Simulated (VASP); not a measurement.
Here is a VASP 6.6.1 calculation.

The input INCAR:

```
SYSTEM = MgO
PREC = Accurate
ENCUT = 600
EDIFF = 1E-6
ISMEAR = 0
SIGMA = 0.01
LREAL = .FALSE.
LASPH = .TRUE.
NELM = 120
ALGO = Normal
ISIF = 2
LWAVE = .FALSE.
LCHARG = .FALSE.
GGA = PS
NBANDS = 11
GGA_COMPAT = .FALSE.
```

KPOINTS

```
Automatic mesh
0
G
  10 10 10
  0 0 0
```

POSCAR

```
MgO
1.0
    0.0000000000      1.9665173969      1.9665173969
    1.9665173969      0.0000000000      1.9665173969
    1.9665173969      1.9665173969      0.0000000000
Mg O
1 1
Direct
    0.0000000000      0.0000000000      0.0000000000
    0.5000000000      0.5000000000      0.5000000000
```

Potentials or basis: VASP PAW PBE potentials, release 64 (Mg, O).

Launch:

```sh
$ cat potpaw_PBE.64/Mg/POTCAR potpaw_PBE.64/O/POTCAR > POTCAR
$ mpirun -np 1 vasp_std > vasp.out
```

Task: Predict the pressure.

Result: 49.9 GPa.

Task: Estimate the band gap on the k mesh.

Result: 6.90 eV.

Caveat: the cell stands under pressure; the PAW data sets were made with another functional, which shifts forces and pressure a little.

Run time: the PBEsol single point behind this (2 atoms in its input) took 6 s (wall time) on one MPI rank of Intel Xeon Platinum 8375C (Ice Lake). The host was shared, so the time is rough.
